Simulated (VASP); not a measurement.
Set up this calculation in VASP 6.6.1, as the native input.

```yaml
Task: single point
Functional: PBEsol
Potentials_or_basis: VASP PAW PBE potentials, release 64 (Si, O)
Cutoff: 520 eV
k_mesh: 1 × 1 × 1, shifted
Occupations: fermi-dirac, width 0.05 eV
Spin: no spin polarisation
Dipole_correction: no
Further_INCAR_settings: LREAL = Auto; ALGO = Normal; EDIFF = 1e-06; NBANDS = 116; ISYM = 0
```

The structure of Si12O23 (a cell with a defect) lies in POSCAR:

```
Si12O23
1.0
    9.9016390000      0.0000000000      0.0000000000
   -4.9508190000      8.5750710000      0.0000000000
    0.0000000000      0.0000000000      5.4429400000
Si O
12 23
Direct
    0.2367560000      0.9929650000      0.3382690000
    0.2810580000      0.5301830000      0.3641490000
    0.7481190000      0.0102100000      0.3263150000
    0.7247900000      0.4951420000      0.3260220000
    0.0175820000      0.2501030000      0.6759290000
    0.9868370000      0.7261330000      0.6656870000
    0.4964040000      0.2296400000      0.6655760000
    0.4862520000      0.7245370000      0.6300900000
    0.2731300000      0.2679840000      0.0272080000
    0.2567530000      0.7588800000      0.9953680000
    0.7634280000      0.2663280000      0.9916280000
    0.7452250000      0.7560790000      0.9886890000
    0.2137480000      0.1337300000      0.2364470000
    0.2260080000      0.6393560000      0.2199990000
    0.7094720000      0.1376440000      0.2090350000
    0.6964450000      0.6305420000      0.2121010000
    0.3665440000      0.0627680000      0.5547720000
    0.8975320000      0.1002850000      0.5105700000
    0.8571090000      0.5652740000      0.5384860000
    0.4259790000      0.2889490000      0.8829060000
    0.4019420000      0.7798750000      0.8321350000
    0.9256330000      0.2980620000      0.8717290000
    0.9045000000      0.7882610000      0.8557020000
    0.1320310000      0.2086270000      0.8297770000
    0.1057190000      0.6905550000      0.8173820000
    0.6332530000      0.2041610000      0.7766450000
    0.6040150000      0.6856370000      0.7875830000
    0.1257010000      0.4028030000      0.5105850000
    0.0747690000      0.8561800000      0.4527510000
    0.5632820000      0.3600000000      0.4473490000
    0.5932640000      0.8797940000      0.4652750000
    0.3206340000      0.4345820000      0.1561230000
    0.2936600000      0.9248310000      0.1137640000
    0.7844950000      0.4264360000      0.1075670000
    0.7843230000      0.9232530000      0.1036480000
```

One way to write it, as run:

INCAR

```
SYSTEM = Si12O23
  PREC = Accurate
  ENCUT = 520
  EDIFF = 1E-6
  ISMEAR = -1
  SIGMA = 0.05
  LREAL = Auto
  LASPH = .TRUE.
  NELM = 120
  ALGO = Normal
  ISIF = 2
  LWAVE = .FALSE.
  LCHARG = .TRUE.
  GGA = PS
  LELF = .TRUE.
  LVHAR = .TRUE.
  ISYM = 0
  NBANDS = 116
  GGA_COMPAT = .FALSE.
```

KPOINTS

```
Automatic mesh
0
Gamma
  1 1 1
  0.25 0.25 0.25
```

Potentials or basis: VASP PAW PBE potentials, release 64 (Si, O).

Command:

```bash
$ cat potpaw_PBE.64/Si/POTCAR potpaw_PBE.64/O/POTCAR > POTCAR
$ mpirun -np 1 vasp_std > vasp.out
```

It gave:

| Item | Value |
| --- | --- |
| Pressure | -0.4 GPa |
| Largest force | 0.070 eV/Å |
| Band gap on the k mesh | 5.91 eV |

Caveat: the k points lie up to 0.58 Å⁻¹ apart; the PAW data sets were made with another functional, which shifts forces and pressure a little.

It took 12 min on 1 thread of Intel(R) Xeon(R) Processor (Emerald Rapids) (shared host), peak memory 0.63 GiB.
